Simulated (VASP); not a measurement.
Write the native input for VASP 6.6.1 that does the following.

```
Task                   : single point
Functional             : r2SCAN
Potentials or basis    : VASP PAW PBE potentials, release 64 (Mn_pv)
Cutoff                 : 520 eV
k mesh                 : 8 × 8 × 4
Occupations            : fermi-dirac, width 0.1 eV
Spin                   : no spin polarisation
Dipole correction      : no
Further INCAR settings : ALGO = Normal; EDIFF = 1e-07; NBANDS = 20
```

Crystal: Mn.

```
CELL_PARAMETERS angstrom
2.45705 0.00000 0.00000
-1.22852 2.12787 0.00000
0.00000 0.00000 3.98683
ATOMIC_POSITIONS crystal
Mn 0.33333 0.66667 0.25000
Mn 0.66667 0.33333 0.75000
```

These files were run (other wordings do the same):

POSCAR

```
Mn
1.0
    2.4570490979      0.0000000000      0.0000000000
   -1.2285245489      2.1278669372      0.0000000000
    0.0000000000      0.0000000000      3.9868346924
Mn
2
Direct
    0.3333333333      0.6666666667      0.2500000000
    0.6666666667      0.3333333333      0.7500000000
```

INCAR.step1

```
PREC = Accurate
ENCUT = 520
ISMEAR = -1
SIGMA = 0.1
LREAL = F
LASPH = T
NELM = 80
NBANDS = 20
GGA = PE
ALGO = Normal
EDIFF = 1E-4
LWAVE = T
LCHARG = F
```

INCAR.step2

```
PREC = Accurate
ENCUT = 520
EDIFF = 1E-7
ISMEAR = -1
SIGMA = 0.1
LREAL = F
LASPH = T
NELM = 80
ALGO = Normal
ISIF = 2
LWAVE = F
LCHARG = F
METAGGA = R2SCAN
LMIXTAU = T
NBANDS = 20
ISTART = 1
```

KPOINTS

```
Automatic mesh
0
Gamma
  8 8 4
```

Potentials or basis: VASP PAW PBE potentials, release 64 (Mn_pv).

The run is started by

```console
$ cat potpaw_PBE.64/Mn_pv/POTCAR > POTCAR
$ cp INCAR.step1 INCAR
$ mpirun -np 1 vasp_std > vasp.out
$ cp INCAR.step2 INCAR
$ mpirun -np 1 vasp_std > vasp.out
```

Results of the run:

```yaml
Pressure: 0.4 GPa
Band_gap_on_the_k_mesh: zero (band 13 reaches 11.65 eV, above the bottom of band 14 at 9.61 eV)
```

Caveat: the k points lie up to 0.39 Å⁻¹ apart; the PAW data sets were made with another functional, which shifts forces and pressure a little; the run has no spin polarisation.

Run time: 37 s on 1 thread of Intel Xeon 6975P-C, on a shared host, peak memory 0.14 GiB.
